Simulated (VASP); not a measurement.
# Sr2YBiO6 (Pn-3) in VASP: electric field gradients with r2SCAN

Aim: the electric field gradients of Sr2YBiO6 with r2SCAN.

Everything below comes from runs of VASP 6.6.1. Logs are shortened: lines on timing, memory, paths and dates and some standing lists are left out, and cuts for length are marked.

**1. The cell of the first run**

It takes space group Pn-3 (No. 201, cubic). Conventional cell: a = 8.548 Å, b = 8.548 Å, c = 8.548 Å, α = 90.00°, β = 90.00°, γ = 90.00°. Sr (site symmetry 23) has 12 O at 3.01 Å and 4 Y at 3.70 Å and 4 Bi at 3.70 Å within 4.0 Å. Sr (site symmetry 222) has 12 O at 2.54 to 3.50 Å and 4 Y at 3.70 Å and 4 Bi at 3.70 Å within 3.8 Å. Y (site symmetry -3) has 6 O at 2.25 Å within 3.0 Å. Within 2.8 Å of Bi (site symmetry -3) lie 6 O at 2.14 Å. Within 2.8 Å of O (site symmetry 1) lie 1 Bi at 2.14 Å and 1 Y at 2.25 Å and 1 Sr at 2.54 Å.

**2. Electric field gradients, r2SCAN**

POSCAR reads:

```
Sr2YBiO6
1.0
    8.5476660000      0.0000000000      0.0000000000
    0.0000000000      8.5476660000      0.0000000000
    0.0000000000      0.0000000000      8.5476660000
Sr Y Bi O
8 4 4 24
Direct
    0.5000000000      0.5000000000      0.5000000000
    0.0000000000      0.0000000000      0.0000000000
    0.0000000000      0.0000000000      0.5000000000
    0.0000000000      0.5000000000      0.0000000000
    0.5000000000      0.0000000000      0.0000000000
    0.5000000000      0.5000000000      0.0000000000
    0.5000000000      0.0000000000      0.5000000000
    0.0000000000      0.5000000000      0.5000000000
    0.2500000000      0.2500000000      0.2500000000
    0.2500000000      0.7500000000      0.7500000000
    0.7500000000      0.2500000000      0.7500000000
    0.7500000000      0.7500000000      0.2500000000
    0.7500000000      0.7500000000      0.7500000000
    0.7500000000      0.2500000000      0.2500000000
    0.2500000000      0.7500000000      0.2500000000
    0.2500000000      0.2500000000      0.7500000000
    0.2147239000      0.2939978000      0.5066567100
    0.2147239000      0.7060022000      0.4933432900
    0.7852761000      0.2939978000      0.4933432900
    0.7852761000      0.7060022000      0.5066567100
    0.2939978000      0.5066567100      0.2147239000
    0.7060022000      0.4933432900      0.2147239000
    0.2939978000      0.4933432900      0.7852761000
    0.7060022000      0.5066567100      0.7852761000
    0.5066567100      0.2147239000      0.2939978000
    0.4933432900      0.2147239000      0.7060022000
    0.4933432900      0.7852761000      0.2939978000
    0.5066567100      0.7852761000      0.7060022000
    0.2852761000      0.2060022000      0.9933432900
    0.2852761000      0.7939978000      0.0066567100
    0.7147239000      0.2060022000      0.0066567100
    0.7147239000      0.7939978000      0.9933432900
    0.2060022000      0.9933432900      0.2852761000
    0.7939978000      0.0066567100      0.2852761000
    0.2060022000      0.0066567100      0.7147239000
    0.7939978000      0.9933432900      0.7147239000
    0.9933432900      0.2852761000      0.2060022000
    0.0066567100      0.2852761000      0.7939978000
    0.0066567100      0.7147239000      0.2060022000
    0.9933432900      0.7147239000      0.7939978000
```

INCAR.step1 reads:

```
SYSTEM = Sr2YBiO6
ALGO = Normal
EDIFF = 1E-4
ENCUT = 520
GGA = PE
ISMEAR = -1
LASPH = .TRUE.
LCHARG = .FALSE.
LREAL = Auto
LUSENCCL = .FALSE.
LWAVE = .TRUE.
NBANDS = 190
NELM = 100
PREC = Accurate
SIGMA = 0.02
```

INCAR.step2 reads:

```
SYSTEM = Sr2YBiO6
ALGO = Normal
EDIFF = 1E-8
ENCUT = 520
ISIF = 2
ISMEAR = -1
ISTART = 1
LASPH = .TRUE.
LCHARG = .FALSE.
LEFG = .TRUE.
LMIXTAU = .TRUE.
LREAL = Auto
LUSENCCL = .FALSE.
LWAVE = .FALSE.
METAGGA = R2SCAN
NBANDS = 190
NELM = 100
PREC = Accurate
SIGMA = 0.02
```

KPOINTS reads:

```
k-points
0
G
  3 3 3
  0 0 0
```

Potentials or basis: VASP PAW PBE potentials, release 64 (Sr_sv, Y_sv, Bi_d, O).

The run is started by

```
cat potpaw_PBE.64/Sr_sv/POTCAR potpaw_PBE.64/Y_sv/POTCAR potpaw_PBE.64/Bi_d/POTCAR potpaw_PBE.64/O/POTCAR > POTCAR
cp INCAR.step1 INCAR
mpirun -np 1 vasp_std > vasp.out
cp INCAR.step2 INCAR
mpirun -np 1 vasp_std > vasp.out
```

OUTCAR:

```text
SYSTEM = Sr2YBiO6
   EDIFF = 1E-8
   ENCUT = 520
   ISIF = 2
   ISMEAR = -1
   ISTART = 1
   LASPH = .TRUE.
   LREAL = Auto
   METAGGA = R2SCAN
   NELM = 100
   PREC = Accurate

 ion  position               nearest neighbor table
   1  0.500  0.500  0.500-  17 3.01  18 3.01  19 3.01  20 3.01  21 3.01  22 3.01  23 3.01  24 3.01
                            25 3.01  26 3.01  27 3.01  28 3.01  13 3.70  14 3.70  15 3.70  16 3.70
   2  0.000  0.000  0.000-  29 3.01  30 3.01  31 3.01  32 3.01  33 3.01  34 3.01  35 3.01  36 3.01
                            37 3.01  38 3.01  39 3.01  40 3.01  13 3.70  14 3.70  15 3.70  16 3.70
   3  0.000  0.000  0.500-  33 2.54  34 2.54  35 2.54  36 2.54  17 3.11  18 3.11  19 3.11  20 3.11
                            37 3.50  38 3.50  39 3.50  40 3.50  13 3.70  14 3.70  15 3.70  16 3.70
   4  0.000  0.500  0.000-  37 2.54  38 2.54  39 2.54  40 2.54  21 3.11  22 3.11  23 3.11  24 3.11
                            29 3.50  30 3.50  31 3.50  32 3.50  13 3.70  14 3.70  15 3.70  16 3.70
   5  0.500  0.000  0.000-  29 2.54  30 2.54  31 2.54  32 2.54  25 3.11  26 3.11  27 3.11  28 3.11
                            33 3.50  34 3.50  35 3.50  36 3.50  13 3.70  14 3.70  15 3.70  16 3.70
   6  0.500  0.500  0.000-  21 2.54  22 2.54  23 2.54  24 2.54  29 3.11  30 3.11  31 3.11  32 3.11
                            25 3.50  26 3.50  27 3.50  28 3.50  13 3.70  14 3.70  15 3.70  16 3.70
   7  0.500  0.000  0.500-  25 2.54  26 2.54  27 2.54  28 2.54  33 3.11  34 3.11  35 3.11  36 3.11
                            17 3.50  18 3.50  19 3.50  20 3.50  13 3.70  14 3.70  15 3.70  16 3.70
   8  0.000  0.500  0.500-  17 2.54  18 2.54  19 2.54  20 2.54  37 3.11  38 3.11  39 3.11  40 3.11
                            21 3.50  22 3.50  23 3.50  24 3.50  13 3.70  14 3.70  15 3.70  16 3.70
   9  0.250  0.250  0.250-  17 2.25  21 2.25  25 2.25  29 2.25  33 2.25  37 2.25   7 3.70   8 3.70
[... 37 lines left out ...]
  39  0.007  0.715  0.206-  15 2.14  12 2.25   4 2.54   2 3.01   8 3.11   3 3.50
  40  0.993  0.715  0.794-  13 2.14  10 2.25   4 2.54   2 3.01   8 3.11   3 3.50

  LATTYP: Found a simple cubic cell.
 ALAT       =     8.5476660000

  Lattice vectors:

 A1 = (   8.5476660000,   0.0000000000,   0.0000000000)
 A2 = (   0.0000000000,   8.5476660000,   0.0000000000)
 A3 = (   0.0000000000,   0.0000000000,   8.5476660000)

Analysis of symmetry for initial positions (statically):
=====================================================================
 Subroutine PRICEL returns:
 Original cell was already a primitive cell.

 Routine SETGRP: Setting up the symmetry group for a
 simple cubic supercell.

 Subroutine GETGRP returns: Found 24 space group operations
 (whereof 12 operations were pure point group operations)
 out of a pool of 48 trial point group operations.

The static configuration has the point symmetry T   .
 The point group associated with its full space group is T_h .

Analysis of symmetry for dynamics (positions and initial velocities):
=====================================================================
 Subroutine PRICEL returns:
 Original cell was already a primitive cell.

 Routine SETGRP: Setting up the symmetry group for a
 simple cubic supercell.

 Subroutine GETGRP returns: Found 24 space group operations
 (whereof 12 operations were pure point group operations)
 out of a pool of 48 trial point group operations.

The dynamic configuration has the point symmetry T   .
 The point group associated with its full space group is T_h .

 Subroutine INISYM returns: Found 24 space group operations
 (whereof 12 operations are pure point group operations),
 and found     1 'primitive' translations

----------------------------------------------------------------------------------------

                                     Primitive cell

  volume of cell :     624.5147

  direct lattice vectors                    reciprocal lattice vectors
     8.547666000  0.000000000  0.000000000     0.116991001  0.000000000  0.000000000
     0.000000000  8.547666000  0.000000000     0.000000000  0.116991001  0.000000000
     0.000000000  0.000000000  8.547666000     0.000000000  0.000000000  0.116991001

  length of vectors
     8.547666000  8.547666000  8.547666000     0.116991001  0.116991001  0.116991001

  position of ions in fractional coordinates (direct lattice)
     0.500000000  0.500000000  0.500000000
     0.000000000  0.000000000  0.000000000
[... 146 lines left out ...]
   EFERMI =   0.00;   METHOD = LEGACY
   ISMEAR =    -1;   SIGMA  =   0.02  broadening in eV -4-tet -1-fermi 0-gaus
   EFERMI_NEDOS =   21; number of points for ismear=-14 and -15
   IALGO  =     38    algorithm
   IMIX   =      4    mixing-type and parameters
     AMIX     =   0.40;   BMIX     =  1.00
     AMIX_MAG =   1.60;   BMIX_MAG =  1.00
  volume/ion in A,a.u.               =      15.61       105.36
  Fermi-wavevector in a.u.,A,eV,Ry     =   1.320845  2.496035 23.737158  1.744632
  Thomas-Fermi vector in A             =   2.450642
   LORBIT       =      0    0 simple, 1 ext, 2 COOP (PROOUT), +10 PAW based schemes
   METAGGA = R2SCAN    functional components
   LHFCALC =     F    Hartree Fock is set to
   AEXX    =    0.0000 exact exchange contribution
   IVDW    =     0    specifies the selected vdW correction
   LEPSILON=     F    determine dielectric tensor
   LRPA    =     F    only Hartree local field effects (RPA)
 non-spin polarized calculation
  energy-cutoff  :      520.00
  volume of cell :      624.51
 maximum number of plane-waves:     16831
 NGX is ok and might be reduce to    64

 number of electron     328.0000147 magnetization

 Free energy of the ion-electron system (eV)
  ---------------------------------------------------
  ext. energy  EPLUGINS =         0.00000000
  ---------------------------------------------------
  free energy    TOTEN  =      -685.13182384 eV

  energy without entropy =     -685.13182384  energy(sigma->0) =     -685.13182384

 E-fermi :   2.5166     XC(G=0): -10.8045

 val. band max:        1.9927178271   @ k =   0.0000   0.0000   0.0000
 cond. band min:       4.3922987450   @ k =   0.0000   0.0000   0.0000
 fundamental gap:      2.3995809180
 Fermi energy:         2.5165771516

 k-point     1 :       0.0000    0.0000    0.0000
  band No.  band energies     occupation
      1     -38.6293      2.00000
      2     -38.6291      2.00000
      3     -38.6291      2.00000
      4     -38.6291      2.00000
      5     -32.4280      2.00000
      6     -32.4279      2.00000
[... 705 lines left out ...]
    175       8.5425      0.00000
    176       8.6503      0.00000
 [bands above 176 left out]

------------------------ aborting loop because EDIFF is reached ----------------------------------------

  FORCE on cell =-STRESS in cart. coord.  units (eV):
  Direction    XX          YY          ZZ          XY          YZ          ZX
  --------------------------------------------------------------------------------------
  -------------------------------------------------------------------------------------
  Total      -17.4999659    -17.4999659    -17.4999659      0.0000000      0.0000000      0.0000000
  in kB      -44.8957420    -44.8957420    -44.8957420      0.0000000      0.0000000      0.0000000
  external PRESSURE =     -44.8957420 kB  Pullay stress =       0.0000000 kB

 VOLUME and BASIS-vectors are now :
 -----------------------------------------------------------------------------
  energy-cutoff  :      520.00
  volume of cell :      624.51
      direct lattice vectors                 reciprocal lattice vectors
     8.547666000  0.000000000  0.000000000     0.116991001  0.000000000  0.000000000
     0.000000000  8.547666000  0.000000000     0.000000000  0.116991001  0.000000000
     0.000000000  0.000000000  8.547666000     0.000000000  0.000000000  0.116991001

 POSITION                                       TOTAL-FORCE (eV/Angst)
 -----------------------------------------------------------------------------------
      4.27383      4.27383      4.27383         0.000000     -0.000000     -0.000000
      0.00000      0.00000      0.00000         0.000000     -0.000000     -0.000000
      0.00000      0.00000      4.27383         0.000000     -0.000000     -0.000000
      0.00000      4.27383      0.00000         0.000000     -0.000000     -0.000000
      4.27383      0.00000      0.00000         0.000000     -0.000000     -0.000000
      4.27383      4.27383      0.00000         0.000000     -0.000000     -0.000000
[... 32 lines left out ...]
      0.05690      6.10922      1.76084         0.285920      0.052153      0.130334
      8.49077      6.10922      6.78683        -0.285920      0.052153     -0.130334
 -----------------------------------------------------------------------------------
    total drift:                                0.000000      0.000000      0.000000

  FREE ENERGIE OF THE ION-ELECTRON SYSTEM (eV)
  ---------------------------------------------------
  free  energy   TOTEN  =      -685.1318238412 eV

  energy  without entropy=     -685.1318238412  energy(sigma->0) =     -685.13182384

 Electric field gradients (V/A^2)
---------------------------------------------------------------------
 ion       V_xx      V_yy      V_zz      V_xy      V_xz      V_yz
---------------------------------------------------------------------
   1      -0.000     0.000     0.000    -0.000    -0.000    -0.000
   2      -0.000     0.000     0.000    -0.000    -0.000     0.000
   3     -71.929   140.303   -68.374     0.000     0.000    -0.000
   4     140.303   -68.374   -71.929    -0.000     0.000     0.000
   5     -68.374   -71.929   140.303     0.000     0.000     0.000
   6     -71.929   140.303   -68.374     0.000     0.000    -0.000
[... 32 lines left out ...]
  39      79.850   -40.293   -39.557    20.542    26.625    -6.963
  40      79.850   -40.293   -39.557   -20.542    26.625     6.963
---------------------------------------------------------------------

 Electric field gradients after diagonalization (V/A^2)
 (convention: |V_zz| > |V_xx| > |V_yy|)
----------------------------------------------------------------------
 ion       V_xx      V_yy      V_zz     asymmetry (V_yy - V_xx)/ V_zz
----------------------------------------------------------------------
   1      -0.000     0.000     0.000       0.332
   2      -0.000     0.000     0.000       0.219
   3     -71.929   -68.374   140.303       0.025
   4     -71.929   -68.374   140.303       0.025
   5     -71.929   -68.374   140.303       0.025
   6     -71.929   -68.374   140.303       0.025
[... 32 lines left out ...]
  39     -55.150   -33.091    88.241       0.250
  40     -55.150   -33.091    88.241       0.250
----------------------------------------------------------------------

           NMR quadrupolar parameters

 Cq : quadrupolar parameter    Cq=e*Q*V_zz/h
 eta: asymmetry parameters     (V_yy - V_xx)/ V_zz
 Q  : nuclear electric quadrupole moment in mb (millibarn)
----------------------------------------------------------------------
 ion       Cq(MHz)       eta       Q (mb)
----------------------------------------------------------------------
   1       0.000       0.332       1.000
   2       0.000       0.219       1.000
   3       0.339       0.025       1.000
   4       0.339       0.025       1.000
   5       0.339       0.025       1.000
   6       0.339       0.025       1.000
[... 32 lines left out ...]
  39       0.213       0.250       1.000
  40       0.213       0.250       1.000
----------------------------------------------------------------------
```

Wall time 7.3 min (1 × NVIDIA H100 80GB with 1 thread of AMD EPYC 7R13 (Zen 3), shared host); peak memory 1.7 GiB.

Results:

* Free energy: -685.1318 eV
* Pressure: -4.5 GPa
* Largest force: 0.319 eV/Å
* Band gap on the k mesh: 2.40 eV
* Largest electric field gradient by atom: Sr -0.0, +140.3 (each value once); Y -8.6; Bi -8.1; O +88.2 V/Å²

Forces on the atoms (eV/Å):
```
Sr   0.000  0.000  0.000
Sr   0.000  0.000  0.000
Sr   0.000  0.000  0.000
Sr   0.000  0.000  0.000
Sr   0.000  0.000  0.000
Sr   0.000  0.000  0.000
Sr   0.000  0.000  0.000
Sr   0.000  0.000  0.000
Y    0.000  0.000  0.000
Y    0.000  0.000  0.000
Y    0.000  0.000  0.000
Y    0.000  0.000  0.000
Bi   0.000  0.000  0.000
Bi   0.000  0.000  0.000
Bi   0.000  0.000  0.000
Bi   0.000  0.000  0.000
O    0.052 -0.130  0.286
O    0.052  0.130 -0.286
O   -0.052 -0.130 -0.286
O   -0.052  0.130  0.286
O   -0.130  0.286  0.052
O    0.130 -0.286  0.052
O   -0.130 -0.286 -0.052
O    0.130  0.286 -0.052
O    0.286  0.052 -0.130
O   -0.286  0.052  0.130
O   -0.286 -0.052 -0.130
O    0.286 -0.052  0.130
O   -0.052  0.130 -0.286
O   -0.052 -0.130  0.286
O    0.052  0.130  0.286
O    0.052 -0.130 -0.286
O    0.130 -0.286 -0.052
O   -0.130  0.286 -0.052
O    0.130  0.286  0.052
O   -0.130 -0.286  0.052
O   -0.286 -0.052  0.130
O    0.286 -0.052 -0.130
O    0.286  0.052  0.130
O   -0.286  0.052 -0.130
```

Electric field gradients, principal values (V/Å²):
```tsv
atom	least	middle	greatest (by size)
1 Sr	0.000	0.000	0.000
2 Sr	0.000	0.000	0.000
3 Sr	-68.374	-71.929	140.303
4 Sr	-68.374	-71.929	140.303
5 Sr	-68.374	-71.929	140.303
6 Sr	-68.374	-71.929	140.303
7 Sr	-68.374	-71.929	140.303
8 Sr	-68.374	-71.929	140.303
9 Y	4.321	4.321	-8.643
10 Y	4.321	4.321	-8.643
11 Y	4.321	4.321	-8.643
12 Y	4.321	4.321	-8.643
13 Bi	4.047	4.047	-8.095
14 Bi	4.047	4.047	-8.095
15 Bi	4.047	4.047	-8.095
16 Bi	4.047	4.047	-8.095
17 O	-33.091	-55.150	88.241
18 O	-33.091	-55.150	88.241
19 O	-33.091	-55.150	88.241
20 O	-33.091	-55.150	88.241
21 O	-33.091	-55.150	88.241
22 O	-33.091	-55.150	88.241
23 O	-33.091	-55.150	88.241
24 O	-33.091	-55.150	88.241
25 O	-33.091	-55.150	88.241
26 O	-33.091	-55.150	88.241
27 O	-33.091	-55.150	88.241
28 O	-33.091	-55.150	88.241
29 O	-33.091	-55.150	88.241
30 O	-33.091	-55.150	88.241
31 O	-33.091	-55.150	88.241
32 O	-33.091	-55.150	88.241
33 O	-33.091	-55.150	88.241
34 O	-33.091	-55.150	88.241
35 O	-33.091	-55.150	88.241
36 O	-33.091	-55.150	88.241
37 O	-33.091	-55.150	88.241
38 O	-33.091	-55.150	88.241
39 O	-33.091	-55.150	88.241
40 O	-33.091	-55.150	88.241
```

Caveat: the cell stands under tension; without QUAD_EFG the Cq values of the log hold for a quadrupole moment of 1 mb, not for the nuclei; the PAW data sets were made with another functional, which shifts forces and pressure a little; spin-orbit coupling is left out, which moves the levels of the heavy elements; an odd mesh through Γ misses points on the zone boundary, where band edges can lie.
